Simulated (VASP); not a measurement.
# In2Sb3O (P4mm) in VASP: notebook

The runs below take In2Sb3O through single point, with PBE.

All numbers are computed with VASP 6.6.1; they aren't measurements. Logs are shortened: lines on timing, memory, paths and dates and some standing lists are left out, and cuts for length are marked.

## Step 1: The cell of the first run

It takes space group P4mm (No. 99, tetragonal). The conventional cell has a = 4.609 Å, b = 4.609 Å, c = 7.556 Å, α = 90.00°, β = 90.00°, γ = 90.00°. In (site symmetry 2mm) has 2 O at 2.31 Å and 3 Sb at 2.93 to 2.95 Å within 3.1 Å. Within 3.9 Å of Sb (site symmetry 2mm) lie 1 In at 2.93 Å and 6 Sb at 3.26 to 3.62 Å and 2 O at 3.85 Å. Sb (site symmetry 4mm) has 4 In at 2.95 Å and 4 Sb at 3.62 Å and 4 O at 3.67 Å within 3.9 Å. Within 3.1 Å of O (site symmetry 4mm) lie 4 In at 2.31 Å.

The cell was generated, and may not be a known phase.

## Step 2: Single point, PBE

INCAR

```
SYSTEM = In2Sb3O
  PREC = Accurate
  ENCUT = 600
  EDIFF = 1E-6
  ISMEAR = 0
  SIGMA = 0.2
  LREAL = .FALSE.
  LASPH = .TRUE.
  NELM = 120
  ALGO = Normal
  ISIF = 2
  LWAVE = .FALSE.
  LCHARG = .TRUE.
  GGA = PE
  LELF = .TRUE.
  LVHAR = .TRUE.
  NBANDS = 32
  GGA_COMPAT = .FALSE.
```

KPOINTS

```
regular mesh
0
G
  3 3 3
  0 0 0
```

POSCAR

```
In2Sb3O
1.0
    4.6090133480      0.0000000000      0.0000000000
    0.0000000000      4.6090133480      0.0000000000
    0.0000000000      0.0000000000      7.5558135364
In Sb O
2 3 1
Direct
    0.5000000000      0.0000000000      0.8513536705
    0.0000000000      0.5000000000      0.8513536705
    0.5000000000      0.0000000000      0.2393710738
    0.0000000000      0.5000000000      0.2393710738
    0.0000000000      0.0000000000      0.6080009160
    0.5000000000      0.5000000000      0.8309617153
```

Potentials or basis: VASP PAW PBE potentials, release 64 (In_d, Sb, O).

Run with:

```console
$ cat potpaw_PBE.64/In_d/POTCAR potpaw_PBE.64/Sb/POTCAR potpaw_PBE.64/O/POTCAR > POTCAR
$ mpirun -np 1 vasp_std > vasp.out
```

OUTCAR:

```text
SYSTEM = In2Sb3O
   PREC = Accurate
   ENCUT = 600
   EDIFF = 1E-6
   ISMEAR = 0
   LREAL = .FALSE.
   LASPH = .TRUE.
   NELM = 120
   ISIF = 2
   GGA = PE

 ion  position               nearest neighbor table
   1  0.500  0.000  0.851-   6 2.31   6 2.31   3 2.93   5 2.95   5 2.95   2 3.26   2 3.26   2 3.26
                             2 3.26
   2  0.000  0.500  0.851-   6 2.31   6 2.31   4 2.93   5 2.95   5 2.95   1 3.26   1 3.26   1 3.26
                             1 3.26
   3  0.500  0.000  0.239-   1 2.93   4 3.26   4 3.26   4 3.26   4 3.26   5 3.62   5 3.62
   4  0.000  0.500  0.239-   2 2.93   3 3.26   3 3.26   3 3.26   3 3.26   5 3.62   5 3.62
   5  0.000  0.000  0.608-   1 2.95   2 2.95   2 2.95   1 2.95   3 3.62   4 3.62   4 3.62   3 3.62

   6  0.500  0.500  0.831-   1 2.31   2 2.31   1 2.31   2 2.31

  LATTYP: Found a simple tetragonal cell.
 ALAT       =     4.6090133480
 C/A-ratio  =     1.6393559675

  Lattice vectors:

 A1 = (   4.6090133480,   0.0000000000,   0.0000000000)
 A2 = (   0.0000000000,   4.6090133480,   0.0000000000)
 A3 = (   0.0000000000,   0.0000000000,   7.5558135364)

Analysis of symmetry for initial positions (statically):
=====================================================================
 Subroutine PRICEL returns:
 Original cell was already a primitive cell.

 Routine SETGRP: Setting up the symmetry group for a
 simple tetragonal supercell.

 Subroutine GETGRP returns: Found  8 space group operations
 (whereof  8 operations were pure point group operations)
 out of a pool of 16 trial point group operations.

The static configuration has the point symmetry C_4v.

Analysis of symmetry for dynamics (positions and initial velocities):
=====================================================================
 Subroutine PRICEL returns:
 Original cell was already a primitive cell.

 Routine SETGRP: Setting up the symmetry group for a
 simple tetragonal supercell.

 Subroutine GETGRP returns: Found  8 space group operations
 (whereof  8 operations were pure point group operations)
 out of a pool of 16 trial point group operations.

The dynamic configuration has the point symmetry C_4v.

 Subroutine INISYM returns: Found  8 space group operations
 (whereof  8 operations are pure point group operations),
 and found     1 'primitive' translations

----------------------------------------------------------------------------------------

                                     Primitive cell

  volume of cell :     160.5082

  direct lattice vectors                    reciprocal lattice vectors
     4.609013348  0.000000000  0.000000000     0.216966176  0.000000000  0.000000000
     0.000000000  4.609013348  0.000000000     0.000000000  0.216966176  0.000000000
     0.000000000  0.000000000  7.555813536     0.000000000  0.000000000  0.132348422

  length of vectors
     4.609013348  4.609013348  7.555813536     0.216966176  0.216966176  0.132348422

  position of ions in fractional coordinates (direct lattice)
     0.500000000  0.000000000  0.851353671
     0.000000000  0.500000000  0.851353671
     0.500000000  0.000000000  0.239371074
     0.000000000  0.500000000  0.239371074
     0.000000000  0.000000000  0.608000916
     0.500000000  0.500000000  0.830961715

  ion indices of the primitive-cell ions
   primitive index   ion index
                 1           1
                 2           2
                 3           3
                 4           4
                 5           5
                 6           6

----------------------------------------------------------------------------------------

 KPOINTS: regular mesh

Automatic generation of k-mesh.
 Grid dimensions read from file:
 generate k-points for:    3    3    3

 Generating k-lattice:

  Cartesian coordinates                     Fractional coordinates (reciprocal lattice)
     0.072322059  0.000000000  0.000000000     0.333333333  0.000000000  0.000000000
     0.000000000  0.072322059  0.000000000     0.000000000  0.333333333  0.000000000
     0.000000000  0.000000000  0.044116141     0.000000000  0.000000000  0.333333333

  Length of vectors
     0.072322059  0.072322059  0.044116141

  Shift w.r.t. Gamma in fractional coordinates (k-lattice)
     0.000000000  0.000000000  0.000000000

 Subroutine IBZKPT returns following result:
 ===========================================

 Found      6 irreducible k-points:

 Following reciprocal coordinates:
            Coordinates               Weight
  0.000000  0.000000  0.000000      1.000000
  0.333333  0.000000  0.000000      4.000000
  0.333333  0.333333  0.000000      4.000000
  0.000000  0.000000  0.333333      2.000000
  0.333333  0.000000  0.333333      8.000000
  0.333333  0.333333  0.333333      8.000000
   k-points           NKPTS =      6   k-points in BZ     NKDIM =      6   number of bands    NBANDS=     32
   number of dos      NEDOS =    301   number of ions     NIONS =      6
   total plane-waves  NPLWV =  96000
   dimension x,y,z NGX =    40 NGY =   40 NGZ =   60
   dimension x,y,z NGXF=    80 NGYF=   80 NGZF=  120
   ions per type =               2   3   1
   NGX,Y,Z   is equivalent  to a cutoff of  14.43, 14.43, 13.20 a.u.
   NGXF,Y,Z  is equivalent  to a cutoff of  28.86, 28.86, 26.40 a.u.
 SYSTEM =  In2Sb3O
   PREC   = accura    normal or accurate (medium, high low for compatibility)
   ISTART =      0    job   : 0-new  1-cont  2-samecut
   ICHARG =      2    charge: 1-file 2-atom 10-const
   ISPIN  =      1    spin polarized calculation?
   LNONCOLLINEAR =      F non collinear calculations
   LSORBIT =      F    spin-orbit coupling
   LASPH  =      T    aspherical Exc in radial PAW
   ENCUT  =  600.0 eV  44.10 Ry    6.64 a.u.   9.21  9.21 15.09*2*pi/ulx,y,z
   NELM   =    120;   NELMIN=  2; NELMDL= -5     # of ELM steps
   EDIFF  = 0.1E-05   stopping-criterion for ELM
   LREAL  =      F    real-space projection
   EDIFFG = 0.1E-04   stopping-criterion for IOM
   NSW    =      0    number of steps for IOM
   IBRION =     -1    ionic relax: 0-MD 1-quasi-New 2-CG
   NFREE  =      0    steps in history (QN), initial steepest desc. (CG)
   ISIF   =      2    stress and relaxation
   ISYM   =      2    0-nonsym 1-usesym 2-fastsym
   POTIM  = 0.5000    time-step for ionic-motion
   TEBEG  =    0.0;   TEEND  =   0.0 temperature during run
   PSTRESS=    0.0 pullay stress
   NELECT =      47.0000    total number of electrons
   NUPDOWN=      -1.0000    fix difference up-down
   EMIN   =  10.00;   EMAX   =-10.00  energy-range for DOS
   EFERMI =   0.00;   METHOD = LEGACY
   ISMEAR =     0;   SIGMA  =   0.20  broadening in eV -4-tet -1-fermi 0-gaus
   EFERMI_NEDOS =   21; number of points for ismear=-14 and -15
   IALGO  =     38    algorithm
   IMIX   =      4    mixing-type and parameters
     AMIX     =   0.40;   BMIX     =  1.00
     AMIX_MAG =   1.60;   BMIX_MAG =  1.00
  volume/ion in A,a.u.               =      26.75       180.53
  Fermi-wavevector in a.u.,A,eV,Ry     =   1.087114  2.054347 16.079592  1.181817
  Thomas-Fermi vector in A             =   2.223266
   LORBIT       =      0    0 simple, 1 ext, 2 COOP (PROOUT), +10 PAW based schemes
   GGA     = PE    functional components
   LHFCALC =     F    Hartree Fock is set to
   AEXX    =    0.0000 exact exchange contribution
   IVDW    =     0    specifies the selected vdW correction
   LEPSILON=     F    determine dielectric tensor
   LRPA    =     F    only Hartree local field effects (RPA)
 non-spin polarized calculation
 Gauss-broadening in eV      SIGMA  =   0.20
  energy-cutoff  :      600.00
  volume of cell :      160.51
 maximum number of plane-waves:      5372
 NGX is ok and might be reduce to    40

 number of electron      46.9999994 magnetization

 Free energy of the ion-electron system (eV)
  ---------------------------------------------------
  ext. energy  EPLUGINS =         0.00000000
  ---------------------------------------------------
  free energy    TOTEN  =       -23.37480694 eV

  energy without entropy =      -23.28307185  energy(sigma->0) =      -23.32893939

 E-fermi :   5.5989     XC(G=0):  -9.4633

 val. band max:        5.5208846069   @ k =   0.0000   0.0000   0.3333
 cond. band min:       5.6168409464   @ k =   0.3333   0.0000   0.3333
 fundamental gap:      0.0959563395
 Fermi energy:         5.5988538640

 k-point     1 :       0.0000    0.0000    0.0000
  band No.  band energies     occupation
      1     -12.0058      2.00000
      2      -8.5812      2.00000
      3      -8.5655      2.00000
      4      -8.4308      2.00000
      5      -8.4308      2.00000
      6      -8.2951      2.00000
[... 24 lines left out ...]
     31       9.3941      0.00000
     32      10.7938      0.00000

 k-point     2 :       0.3333    0.0000    0.0000
  band No.  band energies     occupation
      1     -11.8096      2.00000
      2      -8.4960      2.00000
      3      -8.4580      2.00000
      4      -8.4334      2.00000
      5      -8.4121      2.00000
      6      -8.3485      2.00000
[... 24 lines left out ...]
     31      11.2482      0.00000
     32      11.6859      0.00000

 k-point     3 :       0.3333    0.3333    0.0000
  band No.  band energies     occupation
      1     -11.5939      2.00000
      2      -8.5383      2.00000
      3      -8.5194      2.00000
      4      -8.4500      2.00000
      5      -8.3527      2.00000
      6      -8.3381      2.00000
[... 24 lines left out ...]
     31      10.7032      0.00000
     32      11.5258      0.00000

 k-point     4 :       0.0000    0.0000    0.3333
  band No.  band energies     occupation
      1     -12.0057      2.00000
      2      -8.5812      2.00000
      3      -8.5657      2.00000
      4      -8.4309      2.00000
      5      -8.4309      2.00000
      6      -8.2949      2.00000
[... 24 lines left out ...]
     31      10.1749      0.00000
     32      10.1749      0.00000

 k-point     5 :       0.3333    0.0000    0.3333
  band No.  band energies     occupation
      1     -11.8095      2.00000
      2      -8.4965      2.00000
      3      -8.4580      2.00000
      4      -8.4332      2.00000
      5      -8.4122      2.00000
      6      -8.3481      2.00000
[... 24 lines left out ...]
     31      11.5366      0.00000
     32      11.9075      0.00000

 k-point     6 :       0.3333    0.3333    0.3333
  band No.  band energies     occupation
      1     -11.5939      2.00000
      2      -8.5389      2.00000
      3      -8.5192      2.00000
      4      -8.4498      2.00000
      5      -8.3527      2.00000
      6      -8.3382      2.00000
[... 24 lines left out ...]
     31      11.3731      0.00000
     32      12.0426      0.00000

------------------------ aborting loop because EDIFF is reached ----------------------------------------

  FORCE on cell =-STRESS in cart. coord.  units (eV):
  Direction    XX          YY          ZZ          XY          YZ          ZX
  --------------------------------------------------------------------------------------
  -------------------------------------------------------------------------------------
  Total       -0.0735011     -0.0735011      0.1463730      0.0000000     -0.0000000      0.0000000
  in kB       -0.7336805     -0.7336805      1.4610813      0.0000000     -0.0000000      0.0000000
  external PRESSURE =      -0.0020932 kB  Pullay stress =       0.0000000 kB

 VOLUME and BASIS-vectors are now :
 -----------------------------------------------------------------------------
  energy-cutoff  :      600.00
  volume of cell :      160.51
      direct lattice vectors                 reciprocal lattice vectors
     4.609013348  0.000000000  0.000000000     0.216966176  0.000000000  0.000000000
     0.000000000  4.609013348  0.000000000     0.000000000  0.216966176  0.000000000
     0.000000000  0.000000000  7.555813536     0.000000000  0.000000000  0.132348422

 POSITION                                       TOTAL-FORCE (eV/Angst)
 -----------------------------------------------------------------------------------
      2.30451      0.00000      6.43267         0.000000      0.000000      0.013285
      0.00000      2.30451      6.43267        -0.000000      0.000000      0.013285
      2.30451      0.00000      1.80864         0.000000      0.000000     -0.009683
      0.00000      2.30451      1.80864         0.000000      0.000000     -0.009683
      0.00000      0.00000      4.59394        -0.000000      0.000000     -0.013396
      2.30451      2.30451      6.27859         0.000000     -0.000000      0.006192
 -----------------------------------------------------------------------------------
    total drift:                               -0.000000      0.000000     -0.002009

  FREE ENERGIE OF THE ION-ELECTRON SYSTEM (eV)
  ---------------------------------------------------
  free  energy   TOTEN  =       -23.3748069359 eV

  energy  without entropy=      -23.2830718516  energy(sigma->0) =      -23.32893939
```

Run time: 56 s. Hardware: 1 thread of Intel Xeon (Emerald Rapids), shared host; peak memory 0.31 GiB.

Results:

```
Free energy            : -23.3748 eV
Pressure               : 0.0 GPa
Largest force          : 0.013 eV/Å
Band gap on the k mesh : zero (an odd number of electrons rules out a gap without spin polarisation)
```

Forces in eV/Å, atoms in the order of the input:
```
In   0.000  0.000  0.013
In   0.000  0.000  0.013
Sb   0.000  0.000 -0.010
Sb   0.000  0.000 -0.010
Sb   0.000  0.000 -0.013
O    0.000  0.000  0.006
```

Stress tensor (GPa, compression positive):
```
-0.07  0.00  0.00
 0.00 -0.07  0.00
 0.00  0.00  0.15
```

Caveat: the k points lie up to 0.45 Å⁻¹ apart, too coarse for converged energies and pressures of a metal; spin-orbit coupling is left out, which moves the levels of the heavy elements; an odd number of electrons without spin polarisation forces a metal; a magnetic or distorted state may lie lower.

## Step 3: Single point, PBE

INCAR

```
SYSTEM = In2Sb3O
ALGO = Normal ; EDIFF = 1E-6
ENCUT = 600 ; GGA = PE
GGA_COMPAT = .False. ; ISIF = 2
ISMEAR = 0 ; LASPH = .True.
LCHARG = .True. ; LELF = .True.
LREAL = .False. ; LVHAR = .True.
LWAVE = .False. ; NBANDS = 32
NELM = 120 ; PREC = Accurate
SIGMA = 0.1
```

KPOINTS

```
k-points
0
Gamma
  4 4 2
  0 0 0
```

POSCAR is that of step 2.

Potentials or basis: VASP PAW PBE potentials, release 64 (In_d, Sb, O).

Run with:

```console
$ cat potpaw_PBE.64/In_d/POTCAR potpaw_PBE.64/Sb/POTCAR potpaw_PBE.64/O/POTCAR > POTCAR
$ mpirun -np 1 vasp_std > vasp.out
```

It took 1.8 min on 1 thread of Intel Xeon 8481C, shared host; peak memory 0.34 GiB.

The run converged. Its results:

```yaml
Free_energy: -23.1923 eV
Pressure: -0.4 GPa
Largest_force: 0.137 eV/Å
Band_gap_on_the_k_mesh: zero (an odd number of electrons rules out a gap without spin polarisation)
```

Forces in eV/Å, atoms in the order of the input:
```
In   0.000  0.000 -0.051
In   0.000  0.000 -0.051
Sb   0.000  0.000  0.016
Sb   0.000  0.000  0.016
Sb   0.000  0.000 -0.067
O    0.000  0.000  0.137
```

Stress tensor (GPa, compression positive):
```
-0.28  0.00  0.00
 0.00 -0.28  0.00
 0.00  0.00 -0.70
```

Levels at points of the mesh, in eV from the Fermi level:
```csv
k point,band 21,band 22,band 23,band 24,band 25,band 26,band 27,band 28
"(0.00, 0.00, 0.00)",-1.18,-0.02,-0.02,0.11,0.70,1.16,3.49,3.63
"(0.50, 0.00, 0.00)",-1.11,-0.26,-0.07,0.30,0.51,0.72,2.50,3.61
"(0.50, 0.50, 0.00)",-2.35,-1.84,-0.02,-0.02,2.93,4.27,4.32,4.32
"(0.00, 0.00, 0.50)",-1.54,-1.52,-0.18,-0.18,1.78,3.07,3.56,3.56
"(0.50, 0.00, 0.50)",-0.72,-0.29,-0.21,-0.08,0.31,0.51,1.01,2.75
"(0.50, 0.50, 0.50)",-1.17,-1.09,-0.63,-0.63,2.09,2.29,2.31,2.31
```

Caveat: the k points lie up to 0.42 Å⁻¹ apart, too coarse for converged energies and pressures of a metal; spin-orbit coupling is left out, which moves the levels of the heavy elements; an odd number of electrons without spin polarisation forces a metal; a magnetic or distorted state may lie lower.

The gap in the log of VASP goes by the Fermi energy; the results here count the filled bands.